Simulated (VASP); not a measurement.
# InSb (F-43m) in VASP: single point with PBEsol

Aim: the single point of InSb with PBEsol.

Program: VASP 6.6.1. These are calculated values, not measurements. Logs are shortened: lines on timing, memory, paths and dates and some standing lists are left out, and cuts for length are marked.

## 1. The cell of the first run

Symmetry: F-43m, No. 216, cubic system. The conventional cell has a = 6.520 Å, b = 6.520 Å, c = 6.520 Å, α = 90.00°, β = 90.00°, γ = 90.00°. In (site symmetry -43m) has 4 Sb at 2.82 Å within 3.7 Å. Sb (site symmetry -43m) has 4 In at 2.82 Å within 3.7 Å.

## 2. Single point, PBEsol

The input, INCAR:

```
ALGO     = Normal         # electronic algorithm
EDIFF    = 1E-6           # SCF threshold, eV
ENCUT    = 500            # plane-wave cutoff, eV
GGA      = PS             # functional
GGA_COMPAT= F            
ISIF     = 2              # what is computed and relaxed
ISMEAR   = 0              # smearing method
LASPH    = T              # aspherical terms in the spheres
LCHARG   = F              # write CHGCAR
LREAL    = F              # projectors in reciprocal space
LWAVE    = F              # write WAVECAR
NBANDS   = 16             # bands
NELM     = 120            # most SCF steps
PREC     = Accurate       # precision mode
SIGMA    = 0.1            # smearing width, eV
```

The input, KPOINTS:

```
k-points
0
Gamma
  12 12 12
```

The input, POSCAR:

```
InSb
1.0
    0.0000000000      3.2599091397      3.2599091397
    3.2599091397      0.0000000000      3.2599091397
    3.2599091397      3.2599091397      0.0000000000
In Sb
1 1
Direct
    0.0000000000      0.0000000000      0.0000000000
    0.2500000000      0.2500000000      0.2500000000
```

Potentials or basis: VASP PAW PBE potentials, release 64 (In_d, Sb).

The run is started by

```
$ cat potpaw_PBE.64/In_d/POTCAR potpaw_PBE.64/Sb/POTCAR > POTCAR
$ mpirun -np 1 vasp_std > vasp.out
```

OUTCAR:

```text
EDIFF = 1E-6
   ENCUT = 500
   GGA = PS
   ISIF = 2
   ISMEAR = 0
   LASPH = T
   LREAL = F
   NELM = 120
   PREC = Accurate

 ion  position               nearest neighbor table
   1  0.000  0.000  0.000-   2 2.82   2 2.82   2 2.82   2 2.82
   2  0.250  0.250  0.250-   1 2.82   1 2.82   1 2.82   1 2.82

  LATTYP: Found a face centered cubic cell.
 ALAT       =     6.5198182794

  Lattice vectors:

 A1 = (   0.0000000000,   3.2599091397,   3.2599091397)
 A2 = (   3.2599091397,   0.0000000000,   3.2599091397)
 A3 = (   3.2599091397,   3.2599091397,   0.0000000000)

Analysis of symmetry for initial positions (statically):
=====================================================================
 Subroutine PRICEL returns:
 Original cell was already a primitive cell.

 Routine SETGRP: Setting up the symmetry group for a
 face centered cubic supercell.

 Subroutine GETGRP returns: Found 24 space group operations
 (whereof 24 operations were pure point group operations)
 out of a pool of 48 trial point group operations.

The static configuration has the point symmetry T_d .

Analysis of symmetry for dynamics (positions and initial velocities):
=====================================================================
 Subroutine PRICEL returns:
 Original cell was already a primitive cell.

 Routine SETGRP: Setting up the symmetry group for a
 face centered cubic supercell.

 Subroutine GETGRP returns: Found 24 space group operations
 (whereof 24 operations were pure point group operations)
 out of a pool of 48 trial point group operations.

The dynamic configuration has the point symmetry T_d .

 Subroutine INISYM returns: Found 24 space group operations
 (whereof 24 operations are pure point group operations),
 and found     1 'primitive' translations

----------------------------------------------------------------------------------------

                                     Primitive cell

  volume of cell :      69.2862

  direct lattice vectors                    reciprocal lattice vectors
     0.000000000  3.259909140  3.259909140    -0.153378508  0.153378508  0.153378508
     3.259909140  0.000000000  3.259909140     0.153378508 -0.153378508  0.153378508
     3.259909140  3.259909140  0.000000000     0.153378508  0.153378508 -0.153378508

  length of vectors
     4.610207717  4.610207717  4.610207717     0.265659369  0.265659369  0.265659369

  position of ions in fractional coordinates (direct lattice)
     0.000000000  0.000000000  0.000000000
     0.250000000  0.250000000  0.250000000

  ion indices of the primitive-cell ions
   primitive index   ion index
                 1           1
                 2           2

----------------------------------------------------------------------------------------

 KPOINTS: k-points

Automatic generation of k-mesh.
 Grid dimensions read from file:
 generate k-points for:   12   12   12

 Generating k-lattice:

  Cartesian coordinates                     Fractional coordinates (reciprocal lattice)
    -0.012781542  0.012781542  0.012781542     0.083333333  0.000000000  0.000000000
     0.012781542 -0.012781542  0.012781542     0.000000000  0.083333333  0.000000000
     0.012781542  0.012781542 -0.012781542     0.000000000  0.000000000  0.083333333

  Length of vectors
     0.022138281  0.022138281  0.022138281

  Shift w.r.t. Gamma in fractional coordinates (k-lattice)
     0.000000000  0.000000000  0.000000000

 Subroutine IBZKPT returns following result:
 ===========================================

 Found     72 irreducible k-points:

 Following reciprocal coordinates:
            Coordinates               Weight
  0.000000  0.000000  0.000000      1.000000
  0.083333  0.000000  0.000000      8.000000
  0.166667  0.000000  0.000000      8.000000
  0.250000  0.000000  0.000000      8.000000
  0.333333  0.000000  0.000000      8.000000
  0.416667  0.000000  0.000000      8.000000
[... 16 lines left out ...]
  0.500000  0.166667  0.000000     24.000000
 -0.416667  0.166667  0.000000     24.000000
 [... further k-points ...]
   k-points           NKPTS =     72   k-points in BZ     NKDIM =     72   number of bands    NBANDS=     16
   number of dos      NEDOS =    301   number of ions     NIONS =      2
   total plane-waves  NPLWV =  46656
   dimension x,y,z NGX =    36 NGY =   36 NGZ =   36
   dimension x,y,z NGXF=    72 NGYF=   72 NGZF=   72
   ions per type =               1   1
   NGX,Y,Z   is equivalent  to a cutoff of  12.98, 12.98, 12.98 a.u.
   NGXF,Y,Z  is equivalent  to a cutoff of  25.96, 25.96, 25.96 a.u.
 SYSTEM =  unknown system
   PREC   = accura    normal or accurate (medium, high low for compatibility)
   ISTART =      0    job   : 0-new  1-cont  2-samecut
   ICHARG =      2    charge: 1-file 2-atom 10-const
   ISPIN  =      1    spin polarized calculation?
   LNONCOLLINEAR =      F non collinear calculations
   LSORBIT =      F    spin-orbit coupling
   LASPH  =      T    aspherical Exc in radial PAW
   ENCUT  =  500.0 eV  36.75 Ry    6.06 a.u.   8.41  8.41  8.41*2*pi/ulx,y,z
   NELM   =    120;   NELMIN=  2; NELMDL= -5     # of ELM steps
   EDIFF  = 0.1E-05   stopping-criterion for ELM
   LREAL  =      F    real-space projection
   EDIFFG = 0.1E-04   stopping-criterion for IOM
   NSW    =      0    number of steps for IOM
   IBRION =     -1    ionic relax: 0-MD 1-quasi-New 2-CG
   NFREE  =      0    steps in history (QN), initial steepest desc. (CG)
   ISIF   =      2    stress and relaxation
   ISYM   =      2    0-nonsym 1-usesym 2-fastsym
   POTIM  = 0.5000    time-step for ionic-motion
   TEBEG  =    0.0;   TEEND  =   0.0 temperature during run
   PSTRESS=    0.0 pullay stress
   NELECT =      18.0000    total number of electrons
   NUPDOWN=      -1.0000    fix difference up-down
   EMIN   =  10.00;   EMAX   =-10.00  energy-range for DOS
   EFERMI =   0.00;   METHOD = LEGACY
   ISMEAR =     0;   SIGMA  =   0.10  broadening in eV -4-tet -1-fermi 0-gaus
   EFERMI_NEDOS =   21; number of points for ismear=-14 and -15
   IALGO  =     38    algorithm
   IMIX   =      4    mixing-type and parameters
     AMIX     =   0.40;   BMIX     =  1.00
     AMIX_MAG =   1.60;   BMIX_MAG =  1.00
  volume/ion in A,a.u.               =      34.64       233.78
  Fermi-wavevector in a.u.,A,eV,Ry     =   1.044600  1.974008 14.846540  1.091190
  Thomas-Fermi vector in A             =   2.179360
   LORBIT       =      0    0 simple, 1 ext, 2 COOP (PROOUT), +10 PAW based schemes
   GGA     = PS    functional components
   LHFCALC =     F    Hartree Fock is set to
   AEXX    =    0.0000 exact exchange contribution
   IVDW    =     0    specifies the selected vdW correction
   LEPSILON=     F    determine dielectric tensor
   LRPA    =     F    only Hartree local field effects (RPA)
 non-spin polarized calculation
 Gauss-broadening in eV      SIGMA  =   0.10
  energy-cutoff  :      500.00
  volume of cell :       69.29
 maximum number of plane-waves:      1807
 NGX is ok and might be reduce to    36

 number of electron      17.9999994 magnetization

 Free energy of the ion-electron system (eV)
  ---------------------------------------------------
  ext. energy  EPLUGINS =         0.00000000
  ---------------------------------------------------
  free energy    TOTEN  =        -7.70074206 eV

  energy without entropy =       -7.70059478  energy(sigma->0) =       -7.70066842

 E-fermi :   4.8209     XC(G=0):  -8.7892

 val. band max:        4.7646223248   @ k =   0.0000   0.0000   0.0000
 cond. band min:       5.2041680629   @ k =   0.5000   0.0000   0.0000
 fundamental gap:      0.4395457382
 Fermi energy:         4.8208504800

 k-point     1 :       0.0000    0.0000    0.0000
  band No.  band energies     occupation
      1      -9.7359      2.00000
      2      -9.7359      2.00000
      3      -9.7359      2.00000
      4      -9.6545      2.00000
      5      -9.6545      2.00000
      6      -5.8660      2.00000
[... 8 lines left out ...]
     15      13.0113      0.00000
     16      13.0113      0.00000

 k-point     2 :       0.0833    0.0000    0.0000
  band No.  band energies     occupation
      1      -9.7390      2.00000
      2      -9.7345      2.00000
      3      -9.7345      2.00000
      4      -9.6546      2.00000
      5      -9.6546      2.00000
      6      -5.8040      2.00000
[... 8 lines left out ...]
     15      12.4658      0.00000
     16      12.4658      0.00000

 k-point     3 :       0.1667    0.0000    0.0000
  band No.  band energies     occupation
      1      -9.7474      2.00000
      2      -9.7307      2.00000
      3      -9.7307      2.00000
      4      -9.6547      2.00000
      5      -9.6547      2.00000
      6      -5.6229      2.00000
[... 8 lines left out ...]
     15      12.0306      0.00000
     16      12.0306      0.00000

 k-point     4 :       0.2500    0.0000    0.0000
  band No.  band energies     occupation
      1      -9.7589      2.00000
      2      -9.7260      2.00000
      3      -9.7260      2.00000
      4      -9.6546      2.00000
      5      -9.6546      2.00000
      6      -5.3401      2.00000
[... 8 lines left out ...]
     15      11.9992      0.00000
     16      11.9992      0.00000

 k-point     5 :       0.3333    0.0000    0.0000
  band No.  band energies     occupation
      1      -9.7702      2.00000
      2      -9.7217      2.00000
      3      -9.7217      2.00000
      4      -9.6540      2.00000
      5      -9.6540      2.00000
      6      -4.9957      2.00000
[... 8 lines left out ...]
     15      12.4366      0.00000
     16      12.4366      0.00000

 k-point     6 :       0.4167    0.0000    0.0000
  band No.  band energies     occupation
      1      -9.7784      2.00000
      2      -9.7189      2.00000
      3      -9.7189      2.00000
      4      -9.6532      2.00000
      5      -9.6532      2.00000
      6      -4.6779      2.00000
[... 8 lines left out ...]
     15      13.2235      0.00000
     16      13.2235      0.00000
[... 267 lines left out ...]
 k-point    21 :       0.3333    0.1667    0.0000
  band No.  band energies     occupation
      1      -9.7756      2.00000
      2      -9.7177      2.00000
      3      -9.7159      2.00000
      4      -9.6605      2.00000
      5      -9.6508      2.00000
      6      -5.0279      2.00000
[... 8 lines left out ...]
     15      12.9631      0.00000
     16      13.3858      0.00000

 k-point    22 :       0.4167    0.1667    0.0000
  band No.  band energies     occupation
      1      -9.7830      2.00000
      2      -9.7153      2.00000
      3      -9.7127      2.00000
      4      -9.6598      2.00000
      5      -9.6507      2.00000
      6      -4.6926      2.00000
[... 8 lines left out ...]
     15      13.2402      0.00000
     16      13.9364      0.00000

 k-point    23 :       0.5000    0.1667    0.0000
  band No.  band energies     occupation
      1      -9.7870      2.00000
      2      -9.7142      2.00000
      3      -9.7115      2.00000
      4      -9.6580      2.00000
      5      -9.6516      2.00000
      6      -4.4301      2.00000
[... 8 lines left out ...]
     15      13.6208      0.00000
     16      13.9599      0.00000

 k-point    24 :      -0.4167    0.1667    0.0000
  band No.  band energies     occupation
      1      -9.7865      2.00000
      2      -9.7142      2.00000
      3      -9.7124      2.00000
      4      -9.6559      2.00000
      5      -9.6534      2.00000
      6      -4.3888      2.00000
[... 8 lines left out ...]
     15      12.9394      0.00000
     16      13.1985      0.00000

 [... further k-points ...]

------------------------ aborting loop because EDIFF is reached ----------------------------------------

  FORCE on cell =-STRESS in cart. coord.  units (eV):
  Direction    XX          YY          ZZ          XY          YZ          ZX
  --------------------------------------------------------------------------------------
  -------------------------------------------------------------------------------------
  Total        0.0008966      0.0008966      0.0008966     -0.0000000     -0.0000000     -0.0000000
  in kB        0.0207322      0.0207322      0.0207322     -0.0000000     -0.0000000     -0.0000000
  external PRESSURE =       0.0207322 kB  Pullay stress =       0.0000000 kB

 VOLUME and BASIS-vectors are now :
 -----------------------------------------------------------------------------
  energy-cutoff  :      500.00
  volume of cell :       69.29
      direct lattice vectors                 reciprocal lattice vectors
     0.000000000  3.259909140  3.259909140    -0.153378508  0.153378508  0.153378508
     3.259909140  0.000000000  3.259909140     0.153378508 -0.153378508  0.153378508
     3.259909140  3.259909140  0.000000000     0.153378508  0.153378508 -0.153378508

 POSITION                                       TOTAL-FORCE (eV/Angst)
 -----------------------------------------------------------------------------------
      0.00000      0.00000      0.00000         0.000000      0.000000      0.000000
      1.62995      1.62995      1.62995        -0.000000     -0.000000     -0.000000
 -----------------------------------------------------------------------------------
    total drift:                                0.000000      0.000000      0.000000

  FREE ENERGIE OF THE ION-ELECTRON SYSTEM (eV)
  ---------------------------------------------------
  free  energy   TOTEN  =        -7.7007420592 eV

  energy  without entropy=       -7.7005947842  energy(sigma->0) =       -7.70066842
```

Wall time 57 s (1 thread of Intel Xeon 8259CL, shared host); peak memory 0.25 GiB.

What came out:

```yaml
Free_energy: -7.7007 eV
Pressure: 0.0 GPa
Band_gap_on_the_k_mesh: zero (filled and empty bands touch)
```

Levels at points of the mesh, in eV from the Fermi level:
```tsv
k point	band 7	band 8	band 9	band 10	band 11	band 12
(0.00, 0.00, 0.00)	-0.42	-0.06	-0.06	-0.06	2.88	2.88
(0.50, 0.00, 0.00)	-5.63	-1.04	-1.04	0.38	3.72	3.72
(0.50, 0.50, 0.00)	-5.92	-2.27	-2.27	1.22	1.23	7.96
```

Caveat: semilocal functionals underestimate gaps, and a narrow one can read as zero; the PAW data sets were made with another functional, which shifts forces and pressure a little; spin-orbit coupling is left out, which moves the levels of the heavy elements.

The gap in the log of VASP goes by the Fermi energy; the results here count the filled bands.